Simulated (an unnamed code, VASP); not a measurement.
**Two plane-wave programs on SiC3**

```
CELL_PARAMETERS angstrom
3.24056 0.00000 0.00000
-1.62028 2.80641 0.00000
0.00000 0.00000 4.95107
ATOMIC_POSITIONS crystal
Si 0.00000 0.00000 0.00000
C 0.00000 0.00000 0.71992
C 0.00000 0.00000 0.28008
C 0.66667 0.33333 0.50000
```

Alike in both runs: task relaxation of cell and atoms; functional PBE; k mesh 6 × 6 × 4; occupations gaussian, width 0.1 eV; no spin polarisation.

|  | VASP | unnamed code |
| --- | --- | --- |
| version | VASP 6.6.1 | unnamed code |
| potentials or method | VASP PAW PBE potentials, release 64 (Si, C) | scalar-relativistic, plane waves, PAW |
| plane-wave cutoff (eV) | 800 | 420 |
| valence electrons in the cell | 16 | 16 |

VASP gave:

| Item | Value |
| --- | --- |
| gap on the k mesh at the Fermi level, each at its own relaxed structure (eV) | none |
| relaxed volume (Å³/atom) | 8.08 |
| relaxed length of the cell vector where the two differ most in proportion (Å) | 5.900 |

Task: Which values does the unnamed code return?

Result: gap on the k mesh at the Fermi level, each at its own relaxed structure (eV): none; relaxed volume (Å³/atom): 8.09; relaxed length of the cell vector where the two differ most in proportion (Å): 5.908.

A gap of «none» marks a metal or a gap that the smearing closes.

The k mesh is coarse, so the values compare programs but aren't converged. Noted on VASP's run: the volume moved by over 15 %.

Cost of the runs:

|  | VASP | unnamed code |
| --- | --- | --- |
| wall time | not given | 17 s |
| run on | 4 cores (one MPI rank each) | 1 thread |
| processor | AMD EPYC 9R45 (Zen 5) | Arm Neoverse V2 |
| launch command | `mpirun -np 4 vasp_std > vasp.out` | `dft run input.yaml --threads 1 --pin off --max-ram 2560MiB --backend cpu --events-out ev --progress --plain --runs-dir out` |

Each run was timed once on a shared host, so it is rough. The unnamed code's time covers its whole relaxation, of 12 steps. The unnamed code was a development build. These times show the scale of the cost.
